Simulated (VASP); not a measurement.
**HfO2: single point with PBE+D3(BJ)**

System: HfO2, a slab with vacuum.

```
CELL_PARAMETERS angstrom
3.24292 0.00000 0.00000
-1.62146 2.80845 0.00000
0.00000 0.00000 21.39416
ATOMIC_POSITIONS crystal
Hf 0.00000 0.00000 0.25584
O 0.33333 0.66667 0.30135
O 0.66667 0.33333 0.21034
```

```
Program                : VASP 6.6.1
Task                   : single point
Functional             : PBE
Dispersion             : D3(BJ)
Potentials or basis    : VASP PAW PBE potentials, release 64 (Hf_pv, O)
Cutoff                 : 520 eV
k mesh                 : 9 × 9 × 1
Occupations            : gaussian, width 0.05 eV
Spin                   : no spin polarisation
Dipole correction      : yes
Further INCAR settings : ALGO = Normal; EDIFF = 1e-06; NBANDS = 18; NELMDL = -8
```

The largest force is 0.208 eV/Å, the band gap on the k mesh is 4.88 eV (least direct gap 5.08 eV) and the dispersion energy per atom is -0.107 eV.

Forces in eV/Å, atoms in the order of the input:
```
Hf   0.000  0.000  0.000
O    0.000  0.000 -0.208
O    0.000  0.000  0.208
```

Levels at points of the mesh, in eV from the valence-band top:
```tsv
k point	band 8	band 9	band 10	band 11	band 12	band 13	band 14	band 15
(0.00, 0.00, 0.00)	-3.16	-0.60	-0.23	-0.23	5.16	5.16	5.57	7.40
```

Wall time 98 s on 1 thread of Intel Xeon 8259CL, with other jobs on the host, peak memory 0.31 GiB.

Caveat: spin-orbit coupling is left out, which moves the levels of the heavy elements.
